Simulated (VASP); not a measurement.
# Na5VIrO2 (P4/mmm) in VASP: single point with r2SCAN

Aim: the single point of Na5VIrO2 with r2SCAN.

Everything below comes from runs of VASP 6.6.1. Logs are shortened: lines on timing, memory, paths and dates and some standing lists are left out, and cuts for length are marked.

### 1 The cell of the first run

The structure is tetragonal, space group P4/mmm (No. 123). Conventional cell: a = 4.509 Å, b = 4.509 Å, c = 8.119 Å, α = 90.00°, β = 90.00°, γ = 90.00°. Within 2.4 Å of O (site symmetry 4mm) lie 1 V at 1.75 Å and 5 Na at 2.29 to 2.30 Å. Na (site symmetry 2mm) has 2 O at 2.29 Å and 6 Na at 2.96 to 3.19 Å and 2 Ir at 2.96 Å and 2 V at 3.11 Å within 3.2 Å. Within 3.0 Å of Na (site symmetry 4/mmm) lie 2 O at 2.30 Å and 8 Na at 2.96 Å. V (site symmetry 4/mmm) has 2 O at 1.75 Å within 2.3 Å. Ir (site symmetry 4/mmm) has 12 Na at 2.96 to 3.19 Å and 8 O at 3.93 Å within 4.0 Å.

### 2 Single point, r2SCAN

POSCAR reads:

```
Na5VIrO2
1.0
    4.5094548700      0.0000000000      0.0000000000
    0.0000000000      4.5094548700      0.0000000000
    0.0000000000      0.0000000000      8.1189027800
O Na V Ir
2 5 1 1
Direct
    0.0000000000      0.0000000000      0.2161595245
    0.0000000000      0.0000000000      0.7838404755
    0.5000000000      0.0000000000      0.2631634423
    0.0000000000      0.5000000000      0.2631634423
    0.5000000000      0.0000000000      0.7368365577
    0.0000000000      0.5000000000      0.7368365577
    0.0000000000      0.0000000000      0.5000000000
    0.0000000000      0.0000000000      0.0000000000
    0.5000000000      0.5000000000      0.5000000000
```

INCAR.step1 reads:

```
SYSTEM = Na5VIrO2
ALGO = Normal ; EDIFF = 1E-4
ENCUT = 520 ; GGA = PE
ISMEAR = -1 ; LASPH = .True.
LCHARG = .False. ; LREAL = .False.
LWAVE = .True. ; NBANDS = 44
NELM = 100 ; PREC = Accurate
SIGMA = 0.1
```

INCAR.step2 reads:

```
SYSTEM = Na5VIrO2
ALGO = Normal ; EDIFF = 1E-7
ENCUT = 520 ; ISIF = 2
ISMEAR = -1 ; ISTART = 1
LASPH = .True. ; LCHARG = .True.
LELF = .True. ; LMIXTAU = .True.
LREAL = .False. ; LVHAR = .True.
LWAVE = .False. ; METAGGA = R2SCAN
NBANDS = 44 ; NELM = 100
PREC = Accurate ; SIGMA = 0.1
```

KPOINTS reads:

```
k-points
0
Gamma
  7 7 4
  0 0 0
```

Potentials or basis: VASP PAW PBE potentials, release 64 (O, Na_pv, V_sv, Ir).

On the command line:

```sh
$ cat potpaw_PBE.64/O/POTCAR potpaw_PBE.64/Na_pv/POTCAR potpaw_PBE.64/V_sv/POTCAR potpaw_PBE.64/Ir/POTCAR > POTCAR
$ cp INCAR.step1 INCAR
$ mpirun -np 1 vasp_std > vasp.out
$ cp INCAR.step2 INCAR
$ mpirun -np 1 vasp_std > vasp.out
```

OUTCAR:

```text
SYSTEM = Na5VIrO2
   EDIFF = 1E-7
   ENCUT = 520
   ISIF = 2
   ISMEAR = -1
   ISTART = 1
   LASPH = .True.
   LREAL = .False.
   METAGGA = R2SCAN
   NELM = 100
   PREC = Accurate

 ion  position               nearest neighbor table
   1  0.000  0.000  0.216-   8 1.75   4 2.29   3 2.29   4 2.29   3 2.29   7 2.30
   2  0.000  0.000  0.784-   8 1.75   6 2.29   5 2.29   6 2.29   5 2.29   7 2.30
   3  0.500  0.000  0.263-   1 2.29   1 2.29   9 2.96   9 2.96
   4  0.000  0.500  0.263-   1 2.29   1 2.29   9 2.96   9 2.96
   5  0.500  0.000  0.737-   2 2.29   2 2.29   9 2.96   9 2.96
   6  0.000  0.500  0.737-   2 2.29   2 2.29   9 2.96   9 2.96
   7  0.000  0.000  0.500-   1 2.30   2 2.30
   8  0.000  0.000  0.000-   1 1.75   2 1.75
   9  0.500  0.500  0.500-   3 2.96   4 2.96   5 2.96   6 2.96   3 2.96   5 2.96   4 2.96   6 2.96

  LATTYP: Found a simple tetragonal cell.
 ALAT       =     4.5094548700
 C/A-ratio  =     1.8004177920

  Lattice vectors:

 A1 = (   4.5094548700,   0.0000000000,   0.0000000000)
 A2 = (   0.0000000000,   4.5094548700,   0.0000000000)
 A3 = (   0.0000000000,   0.0000000000,   8.1189027800)

Analysis of symmetry for initial positions (statically):
=====================================================================
 Subroutine PRICEL returns:
 Original cell was already a primitive cell.

 Routine SETGRP: Setting up the symmetry group for a
 simple tetragonal supercell.

 Subroutine GETGRP returns: Found 16 space group operations
 (whereof 16 operations were pure point group operations)
 out of a pool of 16 trial point group operations.

The static configuration has the point symmetry D_4h.

Analysis of symmetry for dynamics (positions and initial velocities):
=====================================================================
 Subroutine PRICEL returns:
 Original cell was already a primitive cell.

 Routine SETGRP: Setting up the symmetry group for a
 simple tetragonal supercell.

 Subroutine GETGRP returns: Found 16 space group operations
 (whereof 16 operations were pure point group operations)
 out of a pool of 16 trial point group operations.

The dynamic configuration has the point symmetry D_4h.

 Subroutine INISYM returns: Found 16 space group operations
 (whereof 16 operations are pure point group operations),
 and found     1 'primitive' translations

[... 111 lines left out ...]
   NSW    =      0    number of steps for IOM
   IBRION =     -1    ionic relax: 0-MD 1-quasi-New 2-CG
   NFREE  =      0    steps in history (QN), initial steepest desc. (CG)
   ISIF   =      2    stress and relaxation
   ISYM   =      2    0-nonsym 1-usesym 2-fastsym
   POTIM  = 0.5000    time-step for ionic-motion
   TEBEG  =    0.0;   TEEND  =   0.0 temperature during run
   PSTRESS=    0.0 pullay stress
   NELECT =      69.0000    total number of electrons
   NUPDOWN=      -1.0000    fix difference up-down
   EMIN   =  10.00;   EMAX   =-10.00  energy-range for DOS
   EFERMI =   0.00;   METHOD = LEGACY
   ISMEAR =    -1;   SIGMA  =   0.10  broadening in eV -4-tet -1-fermi 0-gaus
   EFERMI_NEDOS =   21; number of points for ismear=-14 and -15
   IALGO  =     38    algorithm
   IMIX   =      4    mixing-type and parameters
     AMIX     =   0.40;   BMIX     =  1.00
     AMIX_MAG =   1.60;   BMIX_MAG =  1.00
  volume/ion in A,a.u.               =      18.34       123.79
  Fermi-wavevector in a.u.,A,eV,Ry     =   1.223985  2.312996 20.383418  1.498139
  Thomas-Fermi vector in A             =   2.359076
   LORBIT       =      0    0 simple, 1 ext, 2 COOP (PROOUT), +10 PAW based schemes
   METAGGA = R2SCAN    functional components
   LHFCALC =     F    Hartree Fock is set to
   AEXX    =    0.0000 exact exchange contribution
   IVDW    =     0    specifies the selected vdW correction
   LEPSILON=     F    determine dielectric tensor
   LRPA    =     F    only Hartree local field effects (RPA)
 non-spin polarized calculation
  energy-cutoff  :      520.00
  volume of cell :      165.10
 maximum number of plane-waves:      4467
 NGX is ok and might be reduce to    36

 number of electron      68.9999930 magnetization

 Free energy of the ion-electron system (eV)
  ---------------------------------------------------
  ext. energy  EPLUGINS =         0.00000000
  ---------------------------------------------------
  free energy    TOTEN  =      -100.85588969 eV

  energy without entropy =     -100.62578800  energy(sigma->0) =     -100.74083885

 E-fermi :   2.3018     XC(G=0):  -9.4319

 val. band max:        2.2961515087   @ k =   0.4286   0.0000   0.2500
 cond. band min:       2.3054649859   @ k =   0.4286   0.1429   0.2500
 fundamental gap:      0.0093134772
 Fermi energy:         2.3017675797

 k-point     1 :       0.0000    0.0000    0.0000
  band No.  band energies     occupation
      1     -65.0575      2.00000
      2     -38.3330      2.00000
      3     -37.6189      2.00000
      4     -37.6189      2.00000
      5     -22.3722      2.00000
      6     -22.3722      2.00000
[... 1117 lines left out ...]
     43       7.7482      0.00000
     44       8.0602      0.00000

 [... further k-points ...]

------------------------ aborting loop because EDIFF is reached ----------------------------------------

  FORCE on cell =-STRESS in cart. coord.  units (eV):
  Direction    XX          YY          ZZ          XY          YZ          ZX
  --------------------------------------------------------------------------------------
  -------------------------------------------------------------------------------------
  Total        2.4566607      2.4566607      6.2903948     -0.0000000      0.0000000      0.0000000
  in kB       23.8402241     23.8402241     61.0440103     -0.0000000      0.0000000      0.0000000
  external PRESSURE =      36.2414862 kB  Pullay stress =       0.0000000 kB

 VOLUME and BASIS-vectors are now :
 -----------------------------------------------------------------------------
  energy-cutoff  :      520.00
  volume of cell :      165.10
      direct lattice vectors                 reciprocal lattice vectors
     4.509454870  0.000000000  0.000000000     0.221756294  0.000000000  0.000000000
     0.000000000  4.509454870  0.000000000     0.000000000  0.221756294  0.000000000
     0.000000000  0.000000000  8.118902780     0.000000000  0.000000000  0.123169353

 POSITION                                       TOTAL-FORCE (eV/Angst)
 -----------------------------------------------------------------------------------
      0.00000      0.00000      1.75498         0.000000      0.000000      0.185015
      0.00000      0.00000      6.36392         0.000000      0.000000     -0.185015
      2.25473      0.00000      2.13660        -0.000000      0.000000     -0.011905
      0.00000      2.25473      2.13660         0.000000      0.000000     -0.011905
      2.25473      0.00000      5.98230         0.000000     -0.000000      0.011905
      0.00000      2.25473      5.98230        -0.000000      0.000000      0.011905
      0.00000      0.00000      4.05945         0.000000      0.000000      0.000000
      0.00000      0.00000      0.00000         0.000000      0.000000      0.000000
      2.25473      2.25473      4.05945         0.000000      0.000000      0.000000
 -----------------------------------------------------------------------------------
    total drift:                                0.000000     -0.000000      0.000000

  FREE ENERGIE OF THE ION-ELECTRON SYSTEM (eV)
  ---------------------------------------------------
  free  energy   TOTEN  =      -100.8558896916 eV

  energy  without entropy=     -100.6257880025  energy(sigma->0) =     -100.74083885
```

OUTCAR.step1:

```text
SYSTEM = Na5VIrO2
   EDIFF = 1E-4
   ENCUT = 520
   GGA = PE
   ISMEAR = -1
   LASPH = .True.
   LREAL = .False.
   NELM = 100
[... 1375 lines left out ...]
      0.00000      0.00000      4.05945         0.000000     -0.000000      0.000000
      0.00000      0.00000      0.00000         0.000000     -0.000000      0.000000
      2.25473      2.25473      4.05945         0.000000     -0.000000      0.000000
 -----------------------------------------------------------------------------------
    total drift:                                0.000000     -0.000000      0.000000

  FREE ENERGIE OF THE ION-ELECTRON SYSTEM (eV)
  ---------------------------------------------------
  free  energy   TOTEN  =       -37.9282220387 eV

  energy  without entropy=      -37.5958787089  energy(sigma->0) =      -37.76205037
```

It took 26 min on 1 thread of Intel Xeon Platinum 8259CL at 2.50GHz (Skylake/Cascade Lake), shared host; peak memory 0.44 GiB.

What came out:

```yaml
Free_energy: -100.8559 eV
Pressure: 3.6 GPa
Largest_force: 0.185 eV/Å
Band_gap_on_the_k_mesh: zero (an odd number of electrons rules out a gap without spin polarisation)
```

Forces on the atoms (eV/Å):
```
O    0.000  0.000  0.185
O    0.000  0.000 -0.185
Na   0.000  0.000 -0.012
Na   0.000  0.000 -0.012
Na   0.000  0.000  0.012
Na   0.000  0.000  0.012
Na   0.000  0.000  0.000
V    0.000  0.000  0.000
Ir   0.000  0.000  0.000
```

Stress tensor (GPa, compression positive):
```
2.38 0.00 0.00
0.00 2.38 0.00
0.00 0.00 6.10
```

Levels at points of the mesh, in eV from the Fermi level:
| k point | band 32 | band 33 | band 34 | band 35 | band 36 | band 37 | band 38 | band 39 |
| --- | --- | --- | --- | --- | --- | --- | --- | --- |
| (0.00, 0.00, 0.00) | -0.43 | -0.31 | -0.31 | -0.27 | 0.71 | 1.06 | 1.79 | 1.79 |
| (0.00, 0.00, 0.50) | -0.62 | -0.29 | -0.29 | -0.26 | 0.71 | 1.71 | 1.71 | 1.76 |

Caveat: the cell stands under pressure; the PAW data sets were made with another functional, which shifts forces and pressure a little; spin-orbit coupling is left out, which moves the levels of the heavy elements; the run has no spin polarisation.
